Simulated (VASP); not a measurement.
# In3Se (Pm-3m) in VASP: single point with PBE+D3(BJ)

Aim: the single point of In3Se with PBE+D3(BJ).

Program: VASP 6.6.1. These are calculated values, not measurements. Logs are shortened: lines on timing, memory, paths and dates and some standing lists are left out, and cuts for length are marked.

### 1 The cell of the first run

The structure is cubic, space group Pm-3m (No. 221). The conventional cell has a = 4.804 Å, b = 4.804 Å, c = 4.804 Å, α = 90.00°, β = 90.00°, γ = 90.00°. Within 4.5 Å of In (site symmetry 4/mmm) lie 8 In at 3.40 Å and 4 Se at 3.40 Å. Within 4.5 Å of Se (site symmetry m-3m) lie 12 In at 3.40 Å.

### 2 Single point, PBE+D3(BJ)

Contents of INCAR:

```
SYSTEM = In3Se
ALGO     = Normal         ! electronic algorithm
EDIFF    = 1E-6           ! SCF threshold, eV
ENCUT    = 500            ! plane-wave cutoff, eV
GGA      = PE             ! functional
GGA_COMPAT= .FALSE.      
ISIF     = 2              ! what is computed and relaxed
ISMEAR   = 0              ! smearing method
IVDW     = 12             ! dispersion correction
LASPH    = .TRUE.         ! aspherical terms in the spheres
LCHARG   = .TRUE.         ! write CHGCAR
LELF     = .TRUE.         ! ELF
LREAL    = .FALSE.        ! projectors in reciprocal space
LVHAR    = .TRUE.       
LWAVE    = .FALSE.        ! write WAVECAR
NBANDS   = 30             ! bands
NELM     = 120            ! most SCF steps
PREC     = Accurate       ! precision mode
SIGMA    = 0.1            ! smearing width, eV
```

Contents of KPOINTS:

```
k-points
0
G
  4 4 4
  0 0 0
```

Contents of POSCAR:

```
In3Se
1.0
    4.8037580000      0.0000000000      0.0000000000
    0.0000000000      4.8037580000      0.0000000000
    0.0000000000      0.0000000000      4.8037580000
In Se
3 1
Direct
    0.0000000000      0.5000000000      0.5000000000
    0.5000000000      0.0000000000      0.5000000000
    0.5000000000      0.5000000000      0.0000000000
    0.0000000000      0.0000000000      0.0000000000
```

Potentials or basis: VASP PAW PBE potentials, release 64 (In_d, Se).

Started as:

```console
cat potpaw_PBE.64/In_d/POTCAR potpaw_PBE.64/Se/POTCAR > POTCAR
mpirun -np 1 vasp_std > vasp.out
```

OUTCAR:

```text
SYSTEM = In3Se
   EDIFF = 1E-6
   ENCUT = 500
   GGA = PE
   ISIF = 2
   ISMEAR = 0
   IVDW = 12
   LASPH = .TRUE.
   LREAL = .FALSE.
   NELM = 120
   PREC = Accurate
 IVDW          = 12

 ion  position               nearest neighbor table
   1  0.000  0.500  0.500-   2 3.40   3 3.40   4 3.40   3 3.40   4 3.40   2 3.40   4 3.40   4 3.40
                             2 3.40   3 3.40   3 3.40   2 3.40
   2  0.500  0.000  0.500-   1 3.40   3 3.40   4 3.40   3 3.40   4 3.40   1 3.40   3 3.40   3 3.40
                             1 3.40   4 3.40   4 3.40   1 3.40
   3  0.500  0.500  0.000-   1 3.40   2 3.40   4 3.40   1 3.40   2 3.40   2 3.40   4 3.40   2 3.40
                             1 3.40   4 3.40   1 3.40   4 3.40
   4  0.000  0.000  0.000-   1 3.40   2 3.40   3 3.40   1 3.40   2 3.40   1 3.40   3 3.40   1 3.40
                             2 3.40   3 3.40   2 3.40   3 3.40

  LATTYP: Found a simple cubic cell.
 ALAT       =     4.8037580000

  Lattice vectors:

 A1 = (   4.8037580000,   0.0000000000,   0.0000000000)
 A2 = (   0.0000000000,   4.8037580000,   0.0000000000)
 A3 = (   0.0000000000,   0.0000000000,   4.8037580000)

Analysis of symmetry for initial positions (statically):
=====================================================================
 Subroutine PRICEL returns:
 Original cell was already a primitive cell.

 Routine SETGRP: Setting up the symmetry group for a
 simple cubic supercell.

 Subroutine GETGRP returns: Found 48 space group operations
 (whereof 48 operations were pure point group operations)
 out of a pool of 48 trial point group operations.

The static configuration has the point symmetry O_h .

Analysis of symmetry for dynamics (positions and initial velocities):
=====================================================================
 Subroutine PRICEL returns:
 Original cell was already a primitive cell.

 Routine SETGRP: Setting up the symmetry group for a
 simple cubic supercell.

 Subroutine GETGRP returns: Found 48 space group operations
 (whereof 48 operations were pure point group operations)
 out of a pool of 48 trial point group operations.

The dynamic configuration has the point symmetry O_h .

 Subroutine INISYM returns: Found 48 space group operations
 (whereof 48 operations are pure point group operations),
 and found     1 'primitive' translations

----------------------------------------------------------------------------------------

                                     Primitive cell

  volume of cell :     110.8520
[... 78 lines left out ...]
   EDIFF  = 0.1E-05   stopping-criterion for ELM
   LREAL  =      F    real-space projection
   EDIFFG = 0.1E-04   stopping-criterion for IOM
   NSW    =      0    number of steps for IOM
   IBRION =     -1    ionic relax: 0-MD 1-quasi-New 2-CG
   NFREE  =      0    steps in history (QN), initial steepest desc. (CG)
   ISIF   =      2    stress and relaxation
   ISYM   =      2    0-nonsym 1-usesym 2-fastsym
   POTIM  = 0.5000    time-step for ionic-motion
   TEBEG  =    0.0;   TEEND  =   0.0 temperature during run
   PSTRESS=    0.0 pullay stress
   NELECT =      45.0000    total number of electrons
   NUPDOWN=      -1.0000    fix difference up-down
   EMIN   =  10.00;   EMAX   =-10.00  energy-range for DOS
   EFERMI =   0.00;   METHOD = LEGACY
   ISMEAR =     0;   SIGMA  =   0.10  broadening in eV -4-tet -1-fermi 0-gaus
   EFERMI_NEDOS =   21; number of points for ismear=-14 and -15
   IALGO  =     38    algorithm
   IMIX   =      4    mixing-type and parameters
     AMIX     =   0.40;   BMIX     =  1.00
     AMIX_MAG =   1.60;   BMIX_MAG =  1.00
  volume/ion in A,a.u.               =      27.71       187.02
  Fermi-wavevector in a.u.,A,eV,Ry     =   1.212173  2.290675 19.991897  1.469363
  Thomas-Fermi vector in A             =   2.347665
   LORBIT       =      0    0 simple, 1 ext, 2 COOP (PROOUT), +10 PAW based schemes
   GGA     = PE    functional components
   LHFCALC =     F    Hartree Fock is set to
   AEXX    =    0.0000 exact exchange contribution
   IVDW    =    12    specifies the selected vdW correction
   LEPSILON=     F    determine dielectric tensor
   LRPA    =     F    only Hartree local field effects (RPA)
 non-spin polarized calculation
 Gauss-broadening in eV      SIGMA  =   0.10
  energy-cutoff  :      500.00
  volume of cell :      110.85
 maximum number of plane-waves:      2832
 NGX is ok and might be reduce to    36

 number of electron      45.0000024 magnetization

 Free energy of the ion-electron system (eV)
  ---------------------------------------------------
  ext. energy  EPLUGINS =         0.00000000
  ---------------------------------------------------
  free energy    TOTEN  =       -11.64631814 eV

  energy without entropy =      -11.63632293  energy(sigma->0) =      -11.64132053

 E-fermi :   6.0249     XC(G=0):  -9.7368

 val. band max:        5.9932771044   @ k =   0.5000   0.2500   0.2500
 cond. band min:       6.3249544088   @ k =   0.2500   0.2500   0.0000
 fundamental gap:      0.3316773045
 Fermi energy:         6.0249355554

 k-point     1 :       0.0000    0.0000    0.0000
  band No.  band energies     occupation
      1      -8.8404      2.00000
      2      -8.8391      2.00000
      3      -8.8391      2.00000
      4      -8.8391      2.00000
      5      -8.7226      2.00000
      6      -8.7226      2.00000
[... 319 lines left out ...]
     29      13.9144      0.00000
     30      14.2746      0.00000

------------------------ aborting loop because EDIFF is reached ----------------------------------------

 Edisp (eV)   -1.27411

 E8    (eV) :    -0.6095

  FORCE on cell =-STRESS in cart. coord.  units (eV):
  Direction    XX          YY          ZZ          XY          YZ          ZX
  --------------------------------------------------------------------------------------
  -------------------------------------------------------------------------------------
  Total      -1.37030    -1.37030    -1.37030    -0.00000    -0.00000     0.00000
  in kB     -19.80530   -19.80530   -19.80530    -0.00000    -0.00000     0.00000
  external pressure =      -19.81 kB  Pullay stress =        0.00 kB

 VOLUME and BASIS-vectors are now :
 -----------------------------------------------------------------------------
  energy-cutoff  :      500.00
  volume of cell :      110.85
      direct lattice vectors                 reciprocal lattice vectors
     4.803758000  0.000000000  0.000000000     0.208170353  0.000000000  0.000000000
     0.000000000  4.803758000  0.000000000     0.000000000  0.208170353  0.000000000
     0.000000000  0.000000000  4.803758000     0.000000000  0.000000000  0.208170353

 POSITION                                       TOTAL-FORCE (eV/Angst)
 -----------------------------------------------------------------------------------
      0.00000      2.40188      2.40188         0.000000      0.000000      0.000000
      2.40188      0.00000      2.40188         0.000000      0.000000      0.000000
      2.40188      2.40188      0.00000         0.000000      0.000000      0.000000
      0.00000      0.00000      0.00000         0.000000      0.000000      0.000000
 -----------------------------------------------------------------------------------
    total drift:                                0.000000      0.000000      0.000000

  FREE ENERGIE OF THE ION-ELECTRON SYSTEM (eV)
  ---------------------------------------------------
  free  energy   TOTEN  =       -12.9204257628 eV

  energy  without entropy=      -12.9104305520  energy(sigma->0) =      -12.91542816
```

Wall time 18 s (1 thread of Intel Xeon 8481C, shared host); peak memory 0.21 GiB.

Results:

```yaml
Free_energy: -12.9204 eV
Pressure: -2.0 GPa
Band_gap_on_the_k_mesh: zero (an odd number of electrons rules out a gap without spin polarisation)
Dispersion_energy_per_atom: -0.319 eV
```

Caveat: spin-orbit coupling is left out, which moves the levels of the heavy elements.

The gap in the log of VASP goes by the Fermi energy; the results here count the filled bands.